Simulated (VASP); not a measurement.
# Cd2TeO (R-3m) in VASP: single point with PBE

Aim: the single point of Cd2TeO with PBE.

All numbers are computed with VASP 6.6.1; they aren't measurements. Logs are shortened: lines on timing, memory, paths and dates and some standing lists are left out, and cuts for length are marked.

### Step 1. The cell of the first run

It takes space group R-3m (No. 166, trigonal). Conventional cell: a = 3.796 Å, b = 3.796 Å, c = 19.723 Å, α = 90.00°, β = 90.00°, γ = 120.00°. Cd (site symmetry 3m) has 3 O at 2.51 Å and 3 Te at 3.01 Å and 3 Cd at 3.28 Å within 3.3 Å. Te (site symmetry -3m) has 6 Cd at 3.01 Å and 6 Te at 3.80 Å and 6 O at 3.95 Å within 4.0 Å. Within 3.3 Å of O (site symmetry -3m) lie 6 Cd at 2.51 Å.

### Step 2. Single point, PBE

Input file INCAR:

```
SYSTEM = Cd2TeO
  PREC = Accurate
  ENCUT = 600
  EDIFF = 1E-6
  ISMEAR = 0
  SIGMA = 0.15
  LREAL = .False.
  LASPH = .True.
  NELM = 120
  ALGO = Normal
  ISIF = 2
  LWAVE = .False.
  LCHARG = .True.
  GGA = PE
  LELF = .True.
  LVHAR = .True.
  NBANDS = 26
  GGA_COMPAT = .False.
```

Input file KPOINTS:

```
Automatic mesh
0
Gamma
  4 4 4
  0 0 0
```

Input file POSCAR:

```
Cd2TeO
1.0
    1.8980718028      1.0958522663      6.5743530078
   -1.8980718028      1.0958522663      6.5743530078
    0.0000000000     -2.1917045325      6.5743530078
Cd Te O
2 1 1
Direct
    0.2286681502      0.2286681502      0.2286681502
    0.7713318498      0.7713318498      0.7713318498
    0.0000000000      0.0000000000      0.0000000000
    0.5000000000      0.5000000000      0.5000000000
```

Potentials or basis: VASP PAW PBE potentials, release 64 (Cd, Te, O).

Started as:

```sh
cat potpaw_PBE.64/Cd/POTCAR potpaw_PBE.64/Te/POTCAR potpaw_PBE.64/O/POTCAR > POTCAR
mpirun -np 1 vasp_std > vasp.out
```

OUTCAR:

```text
SYSTEM = Cd2TeO
   PREC = Accurate
   ENCUT = 600
   EDIFF = 1E-6
   ISMEAR = 0
   LREAL = .False.
   LASPH = .True.
   NELM = 120
   ISIF = 2
   GGA = PE

 ion  position               nearest neighbor table
   1  0.229  0.229  0.229-   4 2.51   4 2.51   4 2.51   3 3.01   3 3.01   3 3.01   2 3.28   2 3.28
                             2 3.28
   2  0.771  0.771  0.771-   4 2.51   4 2.51   4 2.51   3 3.01   3 3.01   3 3.01   1 3.28   1 3.28
                             1 3.28
   3  0.000  0.000  0.000-   2 3.01   1 3.01   2 3.01   2 3.01   1 3.01   1 3.01
   4  0.500  0.500  0.500-   1 2.51   2 2.51   1 2.51   1 2.51   2 2.51   2 2.51

  LATTYP: Found a trigonal (rhomboedric) cell.
 ALAT       =     6.9300567263
 COS(alpha) =     0.8499687625

  Lattice vectors:

 A1 = (   1.8980718028,   1.0958522663,   6.5743530078)
 A2 = (  -1.8980718028,   1.0958522663,   6.5743530078)
 A3 = (   0.0000000000,  -2.1917045325,   6.5743530078)

Analysis of symmetry for initial positions (statically):
=====================================================================
 Subroutine PRICEL returns:
 Original cell was already a primitive cell.

 Routine SETGRP: Setting up the symmetry group for a
 trigonal (rhombohedral) supercell.

 Subroutine GETGRP returns: Found 12 space group operations
 (whereof 12 operations were pure point group operations)
 out of a pool of 12 trial point group operations.

The static configuration has the point symmetry D_3d.

Analysis of symmetry for dynamics (positions and initial velocities):
=====================================================================
 Subroutine PRICEL returns:
 Original cell was already a primitive cell.

 Routine SETGRP: Setting up the symmetry group for a
 trigonal (rhombohedral) supercell.

 Subroutine GETGRP returns: Found 12 space group operations
 (whereof 12 operations were pure point group operations)
 out of a pool of 12 trial point group operations.

The dynamic configuration has the point symmetry D_3d.

 Subroutine INISYM returns: Found 12 space group operations
 (whereof 12 operations are pure point group operations),
 and found     1 'primitive' translations

----------------------------------------------------------------------------------------

                                     Primitive cell

  volume of cell :      82.0482

  direct lattice vectors                    reciprocal lattice vectors
     1.898071803  1.095852266  6.574353008     0.263425229  0.152088627  0.050702074
    -1.898071803  1.095852266  6.574353008    -0.263425229  0.152088627  0.050702074
     0.000000000 -2.191704533  6.574353008     0.000000000 -0.304177254  0.050702074

  length of vectors
     6.930056726  6.930056726  6.930056726     0.308373965  0.308373965  0.308373965

  position of ions in fractional coordinates (direct lattice)
     0.228668150  0.228668150  0.228668150
     0.771331850  0.771331850  0.771331850
     0.000000000  0.000000000  0.000000000
     0.500000000  0.500000000  0.500000000

  ion indices of the primitive-cell ions
   primitive index   ion index
                 1           1
                 2           2
                 3           3
                 4           4

----------------------------------------------------------------------------------------

 KPOINTS: Automatic mesh

Automatic generation of k-mesh.
 Grid dimensions read from file:
 generate k-points for:    4    4    4

 Generating k-lattice:

  Cartesian coordinates                     Fractional coordinates (reciprocal lattice)
     0.065856307  0.038022157  0.012675519     0.250000000  0.000000000  0.000000000
    -0.065856307  0.038022157  0.012675519     0.000000000  0.250000000  0.000000000
     0.000000000 -0.076044314  0.012675519    -0.000000000 -0.000000000  0.250000000

  Length of vectors
     0.077093491  0.077093491  0.077093491

  Shift w.r.t. Gamma in fractional coordinates (k-lattice)
     0.000000000  0.000000000  0.000000000

 Subroutine IBZKPT returns following result:
 ===========================================

 Found     13 irreducible k-points:

 Following reciprocal coordinates:
            Coordinates               Weight
  0.000000  0.000000  0.000000      1.000000
  0.250000  0.000000  0.000000      6.000000
  0.500000  0.000000  0.000000      3.000000
  0.250000  0.250000  0.000000      6.000000
  0.500000  0.250000  0.000000     12.000000
 -0.250000  0.250000  0.000000      6.000000
  0.500000  0.500000  0.000000      3.000000
  0.250000  0.250000  0.250000      2.000000
  0.500000  0.250000  0.250000      6.000000
 -0.250000  0.250000  0.250000      6.000000
  0.500000  0.500000  0.250000      6.000000
 -0.250000  0.500000  0.250000      6.000000
  0.500000  0.500000  0.500000      1.000000
   k-points           NKPTS =     13   k-points in BZ     NKDIM =     13   number of bands    NBANDS=     26
   number of dos      NEDOS =    301   number of ions     NIONS =      4
   total plane-waves  NPLWV = 175616
   dimension x,y,z NGX =    56 NGY =   56 NGZ =   56
   dimension x,y,z NGXF=   112 NGYF=  112 NGZF=  112
   ions per type =               2   1   1
   NGX,Y,Z   is equivalent  to a cutoff of  13.43, 13.43, 13.43 a.u.
   NGXF,Y,Z  is equivalent  to a cutoff of  26.87, 26.87, 26.87 a.u.
 SYSTEM =  Cd2TeO
   PREC   = accura    normal or accurate (medium, high low for compatibility)
   ISTART =      0    job   : 0-new  1-cont  2-samecut
   ICHARG =      2    charge: 1-file 2-atom 10-const
   ISPIN  =      1    spin polarized calculation?
   LNONCOLLINEAR =      F non collinear calculations
   LSORBIT =      F    spin-orbit coupling
   LASPH  =      T    aspherical Exc in radial PAW
   ENCUT  =  600.0 eV  44.10 Ry    6.64 a.u.  13.84 13.84 13.84*2*pi/ulx,y,z
   NELM   =    120;   NELMIN=  2; NELMDL= -5     # of ELM steps
   EDIFF  = 0.1E-05   stopping-criterion for ELM
   LREAL  =      F    real-space projection
   EDIFFG = 0.1E-04   stopping-criterion for IOM
   NSW    =      0    number of steps for IOM
   IBRION =     -1    ionic relax: 0-MD 1-quasi-New 2-CG
   NFREE  =      0    steps in history (QN), initial steepest desc. (CG)
   ISIF   =      2    stress and relaxation
   ISYM   =      2    0-nonsym 1-usesym 2-fastsym
   POTIM  = 0.5000    time-step for ionic-motion
   TEBEG  =    0.0;   TEEND  =   0.0 temperature during run
   PSTRESS=    0.0 pullay stress
   NELECT =      36.0000    total number of electrons
   NUPDOWN=      -1.0000    fix difference up-down
   EMIN   =  10.00;   EMAX   =-10.00  energy-range for DOS
   EFERMI =   0.00;   METHOD = LEGACY
   ISMEAR =     0;   SIGMA  =   0.15  broadening in eV -4-tet -1-fermi 0-gaus
   EFERMI_NEDOS =   21; number of points for ismear=-14 and -15
   IALGO  =     38    algorithm
   IMIX   =      4    mixing-type and parameters
     AMIX     =   0.40;   BMIX     =  1.00
     AMIX_MAG =   1.60;   BMIX_MAG =  1.00
  volume/ion in A,a.u.               =      20.51       138.42
  Fermi-wavevector in a.u.,A,eV,Ry     =   1.243997  2.350814 21.055406  1.547529
  Thomas-Fermi vector in A             =   2.378283
   LORBIT       =      0    0 simple, 1 ext, 2 COOP (PROOUT), +10 PAW based schemes
   GGA     = PE    functional components
   LHFCALC =     F    Hartree Fock is set to
   AEXX    =    0.0000 exact exchange contribution
   IVDW    =     0    specifies the selected vdW correction
   LEPSILON=     F    determine dielectric tensor
   LRPA    =     F    only Hartree local field effects (RPA)
 non-spin polarized calculation
 Gauss-broadening in eV      SIGMA  =   0.15
  energy-cutoff  :      600.00
  volume of cell :       82.05
 maximum number of plane-waves:      2787
   NGX = 27   NGY = 27   NGZ = 27

 number of electron      36.0000005 magnetization

 Free energy of the ion-electron system (eV)
  ---------------------------------------------------
  ext. energy  EPLUGINS =         0.00000000
  ---------------------------------------------------
  free energy    TOTEN  =       -11.24635245 eV

  energy without entropy =      -11.21558508  energy(sigma->0) =      -11.23096876

 E-fermi :   4.2678     XC(G=0): -10.4575

 val. band max:        4.2221592215   @ k =   0.5000   0.5000   0.2500
 cond. band min:       4.3480100637   @ k =   0.5000   0.5000   0.5000
 fundamental gap:      0.1258508422
 Fermi energy:         4.2677972963

 k-point     1 :       0.0000    0.0000    0.0000
  band No.  band energies     occupation
      1     -13.5085      2.00000
      2      -7.9424      2.00000
      3      -4.6460      2.00000
      4      -4.6404      2.00000
      5      -4.6404      2.00000
      6      -4.4455      2.00000
[... 18 lines left out ...]
     25      13.3855      0.00000
     26      13.3855      0.00000

 k-point     2 :       0.2500    0.0000    0.0000
  band No.  band energies     occupation
      1     -13.4365      2.00000
      2      -7.4828      2.00000
      3      -4.5857      2.00000
      4      -4.5839      2.00000
      5      -4.5378      2.00000
      6      -4.3813      2.00000
[... 18 lines left out ...]
     25      11.9904      0.00000
     26      13.1580      0.00000

 k-point     3 :       0.5000    0.0000    0.0000
  band No.  band energies     occupation
      1     -13.3666      2.00000
      2      -6.8550      2.00000
      3      -4.6048      2.00000
      4      -4.5496      2.00000
      5      -4.5213      2.00000
      6      -4.4043      2.00000
[... 18 lines left out ...]
     25      12.6145      0.00000
     26      13.0649      0.00000

 k-point     4 :       0.2500    0.2500    0.0000
  band No.  band energies     occupation
      1     -13.4361      2.00000
      2      -7.4906      2.00000
      3      -4.5853      2.00000
      4      -4.5549      2.00000
      5      -4.4626      2.00000
      6      -4.3762      2.00000
[... 18 lines left out ...]
     25      12.0147      0.00000
     26      12.4312      0.00000
[... 177 lines left out ...]
      1     -13.4349      2.00000
      2      -7.4803      2.00000
      3      -4.6027      2.00000
      4      -4.5644      2.00000
      5      -4.5159      2.00000
      6      -4.3536      2.00000
[... 18 lines left out ...]
     25      12.7373      0.00000
     26      13.1059      0.00000

 k-point    12 :      -0.2500    0.5000    0.2500
  band No.  band energies     occupation
      1     -13.3670      2.00000
      2      -6.8753      2.00000
      3      -4.5280      2.00000
      4      -4.5245      2.00000
      5      -4.4888      2.00000
      6      -4.3723      2.00000
[... 18 lines left out ...]
     25      12.3144      0.00000
     26      13.0170      0.00000

 k-point    13 :       0.5000    0.5000    0.5000
  band No.  band energies     occupation
      1     -13.5040      2.00000
      2      -7.9710      2.00000
      3      -4.6243      2.00000
      4      -4.6046      2.00000
      5      -4.6046      2.00000
      6      -4.4340      2.00000
[... 18 lines left out ...]
     25      11.8767      0.00000
     26      11.8767      0.00000

------------------------ aborting loop because EDIFF is reached ----------------------------------------

  FORCE on cell =-STRESS in cart. coord.  units (eV):
  Direction    XX          YY          ZZ          XY          YZ          ZX
  --------------------------------------------------------------------------------------
  -------------------------------------------------------------------------------------
  Total       -0.0194221     -0.0194221      0.2915076      0.0000000      0.0000000      0.0000000
  in kB       -0.3792614     -0.3792614      5.6923485      0.0000000      0.0000000      0.0000000
  external PRESSURE =       1.6446086 kB  Pullay stress =       0.0000000 kB

 VOLUME and BASIS-vectors are now :
 -----------------------------------------------------------------------------
  energy-cutoff  :      600.00
  volume of cell :       82.05
      direct lattice vectors                 reciprocal lattice vectors
     1.898071803  1.095852266  6.574353008     0.263425229  0.152088627  0.050702074
    -1.898071803  1.095852266  6.574353008    -0.263425229  0.152088627  0.050702074
     0.000000000 -2.191704533  6.574353008     0.000000000 -0.304177254  0.050702074

 POSITION                                       TOTAL-FORCE (eV/Angst)
 -----------------------------------------------------------------------------------
      0.00000      0.00000      4.51004        -0.000000     -0.000000     -0.028176
      0.00000      0.00000     15.21302        -0.000000      0.000000      0.028176
      0.00000      0.00000      0.00000         0.000000      0.000000     -0.000000
      0.00000      0.00000      9.86153        -0.000000     -0.000000      0.000000
 -----------------------------------------------------------------------------------
    total drift:                               -0.000000      0.000000      0.000000

  FREE ENERGIE OF THE ION-ELECTRON SYSTEM (eV)
  ---------------------------------------------------
  free  energy   TOTEN  =       -11.2463524480 eV

  energy  without entropy=      -11.2155850766  energy(sigma->0) =      -11.23096876
```

Wall time 91 s (1 thread of Intel Xeon 8481C, shared host); peak memory 0.4 GiB.

Results:

- Free energy: -11.2464 eV
- Pressure: 0.2 GPa
- Largest force: 0.028 eV/Å
- Band gap on the k mesh: zero (bands 18 and 19 overlap by 1.14 eV)

Forces on the atoms (eV/Å):
```
Cd   0.000  0.000 -0.028
Cd   0.000  0.000  0.028
Te   0.000  0.000  0.000
O    0.000  0.000  0.000
```

Stress tensor (GPa, compression positive):
```
-0.04  0.00  0.00
 0.00 -0.04  0.00
 0.00  0.00  0.57
```

Caveat: the k points lie up to 0.48 Å⁻¹ apart, too coarse for converged energies and pressures of a metal; spin-orbit coupling is left out, which moves the levels of the heavy elements.

The gap in the log of VASP goes by the Fermi energy; the results here count the filled bands.